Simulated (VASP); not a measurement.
# BP (P6_3/mmc) in VASP: relaxation of cell and atoms with PBE

Aim: the relaxation of cell and atoms of BP with PBE.

Everything below comes from runs of VASP 6.6.1. Logs are shortened: lines on timing, memory, paths and dates and some standing lists are left out, and cuts for length are marked.

## Step 1: The cell of the first run

It takes space group P6_3/mmc (No. 194, hexagonal). Conventional cell: a = 3.282 Å, b = 3.282 Å, c = 4.102 Å, α = 90.00°, β = 90.00°, γ = 120.00°. Within 2.5 Å of B (site symmetry -6m2) lie 5 P at 1.89 to 2.05 Å. Within 2.5 Å of P (site symmetry -6m2) lie 5 B at 1.89 to 2.05 Å.

## Step 2: Relaxation of cell and atoms, PBE

The input, INCAR:

```
SYSTEM = BP
ALGO = Normal
EDIFF = 1E-7
EDIFFG = -0.005
ENCUT = 1230
GGA = PE
GGA_COMPAT = .FALSE.
IBRION = 2
ISIF = 3
ISMEAR = -1
LASPH = .TRUE.
LCHARG = .FALSE.
LREAL = .FALSE.
LWAVE = .FALSE.
NELM = 120
NELMIN = 4
NSW = 80
PREC = Accurate
SIGMA = 0.02
```

The input, KPOINTS:

```
k-points
0
G
  12 12 6
  0 0 0
```

The input, POSCAR:

```
BP
1.0
    3.2818780056      0.0000000000      0.0000000000
   -1.6409390028      2.8421897250      0.0000000000
    0.0000000000      0.0000000000      4.1021295000
B P
2 2
Direct
    0.3333333333      0.6666666667      0.2500000000
    0.6666666667      0.3333333333      0.7500000000
    0.6666666667      0.3333333333      0.2500000000
    0.3333333333      0.6666666667      0.7500000000
```

Potentials or basis: VASP PAW PBE potentials, release 64 (B_h, P).

Run with:

```console
$ cat potpaw_PBE.64/B_h/POTCAR potpaw_PBE.64/P/POTCAR > POTCAR
$ mpirun -np 1 vasp_std > vasp.out
```

OUTCAR:

```text
SYSTEM = BP
   EDIFF = 1E-7
   EDIFFG = -0.005
   ENCUT = 1230
   GGA = PE
   IBRION = 2
   ISIF = 3
   ISMEAR = -1
   LASPH = .TRUE.
   LREAL = .FALSE.
   NELM = 120
   NELMIN = 4
   NSW = 80
   PREC = Accurate

 ion  position               nearest neighbor table
   1  0.333  0.667  0.250-   3 1.89   3 1.89   3 1.89   4 2.05   4 2.05
   2  0.667  0.333  0.750-   4 1.89   4 1.89   4 1.89   3 2.05   3 2.05
   3  0.667  0.333  0.250-   1 1.89   1 1.89   1 1.89   2 2.05   2 2.05   4 2.79   4 2.79   4 2.79
                             4 2.79   4 2.79   4 2.79
   4  0.333  0.667  0.750-   2 1.89   2 1.89   2 1.89   1 2.05   1 2.05   3 2.79   3 2.79   3 2.79
                             3 2.79   3 2.79   3 2.79

  LATTYP: Found a hexagonal cell.
 ALAT       =     3.2818780056
 C/A-ratio  =     1.2499335725

  Lattice vectors:

 A1 = (   3.2818780056,   0.0000000000,   0.0000000000)
 A2 = (  -1.6409390028,   2.8421897250,   0.0000000000)
 A3 = (   0.0000000000,   0.0000000000,   4.1021295000)

Analysis of symmetry for initial positions (statically):
=====================================================================
 Subroutine PRICEL returns:
 Original cell was already a primitive cell.

 Routine SETGRP: Setting up the symmetry group for a
 hexagonal supercell.

 Subroutine GETGRP returns: Found 24 space group operations
 (whereof 12 operations were pure point group operations)
 out of a pool of 24 trial point group operations.

The static configuration has the point symmetry D_3d.
 The point group associated with its full space group is D_6h.

Analysis of symmetry for dynamics (positions and initial velocities):
=====================================================================
 Subroutine PRICEL returns:
 Original cell was already a primitive cell.

 Routine SETGRP: Setting up the symmetry group for a
 hexagonal supercell.

 Subroutine GETGRP returns: Found 24 space group operations
 (whereof 12 operations were pure point group operations)
 out of a pool of 24 trial point group operations.

The dynamic configuration has the point symmetry D_3d.
 The point group associated with its full space group is D_6h.

 Subroutine INISYM returns: Found 24 space group operations
 (whereof 12 operations are pure point group operations),
 and found     1 'primitive' translations

----------------------------------------------------------------------------------------

                                     Primitive cell

  volume of cell :      38.2635

  direct lattice vectors                    reciprocal lattice vectors
     3.281878006  0.000000000  0.000000000     0.304703587  0.175920698  0.000000000
    -1.640939003  2.842189725  0.000000000     0.000000000  0.351841396  0.000000000
     0.000000000  0.000000000  4.102129500     0.000000000  0.000000000  0.243775824

  length of vectors
     3.281878006  3.281878006  4.102129500     0.351841396  0.351841396  0.243775824

  position of ions in fractional coordinates (direct lattice)
[... 79 lines left out ...]
   LSORBIT =      F    spin-orbit coupling
   LASPH  =      T    aspherical Exc in radial PAW
   ENCUT  = 1230.0 eV  90.40 Ry    9.51 a.u.   9.38  9.38 11.73*2*pi/ulx,y,z
   NELM   =    120;   NELMIN=  4; NELMDL= -5     # of ELM steps
   EDIFF  = 0.1E-06   stopping-criterion for ELM
   LREAL  =      F    real-space projection
   EDIFFG = -.5E-02   stopping-criterion for IOM
   NSW    =     80    number of steps for IOM
   IBRION =      2    ionic relax: 0-MD 1-quasi-New 2-CG
   NFREE  =      1    steps in history (QN), initial steepest desc. (CG)
   ISIF   =      3    stress and relaxation
   ISYM   =      2    0-nonsym 1-usesym 2-fastsym
   POTIM  = 0.5000    time-step for ionic-motion
   TEBEG  =    0.0;   TEEND  =   0.0 temperature during run
   PSTRESS=    0.0 pullay stress
   NELECT =      16.0000    total number of electrons
   NUPDOWN=      -1.0000    fix difference up-down
   EMIN   =  10.00;   EMAX   =-10.00  energy-range for DOS
   EFERMI =   0.00;   METHOD = LEGACY
   ISMEAR =    -1;   SIGMA  =   0.02  broadening in eV -4-tet -1-fermi 0-gaus
   EFERMI_NEDOS =   21; number of points for ismear=-14 and -15
   IALGO  =     38    algorithm
   IMIX   =      4    mixing-type and parameters
     AMIX     =   0.40;   BMIX     =  1.00
     AMIX_MAG =   1.60;   BMIX_MAG =  1.00
  volume/ion in A,a.u.               =       9.57        64.55
  Fermi-wavevector in a.u.,A,eV,Ry     =   1.224202  2.313407 20.390662  1.498671
  Thomas-Fermi vector in A             =   2.359285
   LORBIT       =      0    0 simple, 1 ext, 2 COOP (PROOUT), +10 PAW based schemes
   GGA     = PE    functional components
   LHFCALC =     F    Hartree Fock is set to
   AEXX    =    0.0000 exact exchange contribution
   IVDW    =     0    specifies the selected vdW correction
   LEPSILON=     F    determine dielectric tensor
   LRPA    =     F    only Hartree local field effects (RPA)
 conjugate gradient relaxation of ions
 non-spin polarized calculation
  energy-cutoff  :     1230.00
  volume of cell :       38.26
 maximum number of plane-waves:      3792
 NGX is ok and might be reduce to    40

--------------------------------------- Ionic step        1  -------------------------------------------

 number of electron      16.0000000 magnetization

 Free energy of the ion-electron system (eV)
  ---------------------------------------------------
  ext. energy  EPLUGINS =         0.00000000
  ---------------------------------------------------
  free energy    TOTEN  =       -21.36375522 eV

  energy without entropy =      -21.36059220  energy(sigma->0) =      -21.36217371

 E-fermi :  10.8317     XC(G=0): -11.9251

 val. band max:       10.8188259871   @ k =   0.2500   0.0833   0.3333
 cond. band min:      10.8483192363   @ k =   0.3333   0.1667   0.3333
 fundamental gap:      0.0294932492
 Fermi energy:        10.8317437130
[... 1196 lines left out ...]
      1      -8.2381      2.00000
      2      -7.9771      2.00000
      3      -2.4343      2.00000
      4      -2.2457      2.00000
      5       0.8020      2.00000
      6       0.8511      2.00000
      7       0.9561      2.00000
      8       2.6237      2.00000
      9       7.1236      0.00000
     10       7.4448      0.00000
     11       7.7860      0.00000
     12       8.7013      0.00000

 [... further k-points ...]

[... ionic steps 4 to 16 ...]

--------------------------------------- Ionic step       17  -------------------------------------------

 number of electron      16.0000002 magnetization

------------------------ aborting loop because EDIFF is reached ----------------------------------------
[... 71 lines left out ...]
--------------------------------------- Ionic step       19  -------------------------------------------

 number of electron      16.0000002 magnetization

 Free energy of the ion-electron system (eV)
  ---------------------------------------------------
  ext. energy  EPLUGINS =         0.00000000
  ---------------------------------------------------
  free energy    TOTEN  =       -24.16109030 eV

  energy without entropy =      -24.16109030  energy(sigma->0) =      -24.16109030

 E-fermi :   3.9438     XC(G=0):  -8.8334

 val. band max:        3.5756987376   @ k =   0.3333   0.2500   0.0000
 cond. band min:       4.2823695647   @ k =   0.5000   0.0000   0.0000
 fundamental gap:      0.7066708270
 Fermi energy:         3.9438210272
[... 391 lines left out ...]
  FREE ENERGIE OF THE ION-ELECTRON SYSTEM (eV)
  ---------------------------------------------------
  free  energy   TOTEN  =       -24.1610903015 eV

  energy  without entropy=      -24.1610903012  energy(sigma->0) =      -24.16109030

 reached required accuracy - stopping structural energy minimisation
```

OSZICAR:

```text
N       E                     dE             d eps       ncg     rms          rms(c)
DAV:   1     0.773815627886E+02    0.77382E+02   -0.12389E+04  1824   0.239E+03
DAV:   2    -0.168849717136E+02   -0.94267E+02   -0.87104E+02  2320   0.252E+02
DAV:   3    -0.227629620365E+02   -0.58780E+01   -0.55474E+01  2508   0.608E+01
[... 210 lines left out ...]
DAV:   2    -0.241610928268E+02    0.12218E-04   -0.18231E-05  2088   0.298E-02    0.130E-02
DAV:   3    -0.241610896665E+02    0.31602E-05   -0.10229E-05  1944   0.178E-02    0.393E-03
DAV:   4    -0.241610898513E+02   -0.18471E-06   -0.28606E-07  1916   0.445E-03    0.314E-03
DAV:   5    -0.241610902563E+02   -0.40506E-06   -0.23908E-07  1348   0.333E-03    0.822E-04
DAV:   6    -0.241610903015E+02   -0.45184E-07   -0.34046E-08   988   0.167E-03
  19 F= -.24161090E+02 E0= -.24161090E+02  d E =-.248667E-04
```

CONTCAR:

```text
BP
   1.00000000000000
     3.2127999284376303    0.0000000000000000    0.0000000000000000
    -1.6063999642188151    2.7823663553281910   -0.0000000000000000
    -0.0000000000000000   -0.0000000000000000    7.7719721260211507
  B               P
     2     2
Direct
     0.3333333332999970    0.6666666667000030    0.2500000000000000
     0.6666666667000030    0.3333333332999970    0.7500000000000000
     0.6666666667000030    0.3333333332999970    0.2500000000000000
     0.3333333332999970    0.6666666667000030    0.7500000000000000

  0.00000000E+00  0.00000000E+00  0.00000000E+00
  0.00000000E+00  0.00000000E+00  0.00000000E+00
  0.00000000E+00  0.00000000E+00  0.00000000E+00
  0.00000000E+00  0.00000000E+00  0.00000000E+00
```

It took 21 min on 1 thread of Intel Xeon Platinum 8488C (Sapphire Rapids), shared host; peak memory 0.36 GiB.

Results:

```
Free energy                           : -24.1611 eV
Relaxed volume                        : 17.37 Å³/atom
Relaxed cell                          : a = 3.213 Å, b = 3.213 Å, c = 7.772 Å, α = 90.00°, β = 90.00°, γ = 120.00°
Space group after relaxing (to 0.1 Å) : P6_3/mmc (No. 194)
Pressure after relaxing               : 0.0 GPa
Band gap on the k mesh                : 0.71 eV (least direct gap 0.89 eV)
```

Final structure:
```cif
data_structure
_symmetry_space_group_name_H-M 'P 1'
_symmetry_Int_Tables_number 1
_cell_length_a 3.2128
_cell_length_b 3.2128
_cell_length_c 7.7720
_cell_angle_alpha 90.000
_cell_angle_beta 90.000
_cell_angle_gamma 120.000
_cell_volume 69.48
loop_
_atom_site_label
_atom_site_type_symbol
_atom_site_fract_x
_atom_site_fract_y
_atom_site_fract_z
_atom_site_occupancy
B1 B 0.33333 0.66667 0.25000 1
B2 B 0.66667 0.33333 0.75000 1
P1 P 0.66667 0.33333 0.25000 1
P2 P 0.33333 0.66667 0.75000 1
```

Levels at points of the mesh, in eV from the valence-band top:
```csv
k point,band 4,band 5,band 6,band 7,band 8,band 9,band 10,band 11,band 12
"(0.00, 0.00, 0.00)",-3.15,-1.75,-1.75,-1.68,-1.68,3.59,4.54,4.54,4.68
"(0.50, 0.00, 0.00)",-8.32,-3.74,-3.65,-1.82,-0.36,0.71,2.38,2.62,2.95
"(0.00, 0.00, 0.50)",-4.24,-1.71,-1.71,-1.71,-1.71,4.61,4.61,4.61,4.61
"(0.50, 0.00, 0.50)",-8.39,-3.70,-3.70,-1.14,-1.14,1.37,1.37,2.78,2.78
```

Caveat: the volume moved by over 15 % at a fixed basis, so the end points are rough; semilocal functionals underestimate gaps, and a narrow one can read as zero; this functional lacks dispersion, which binds layers or chains, so the pressure and a relaxed spacing across them are unreliable. A k mesh can miss the band edges.
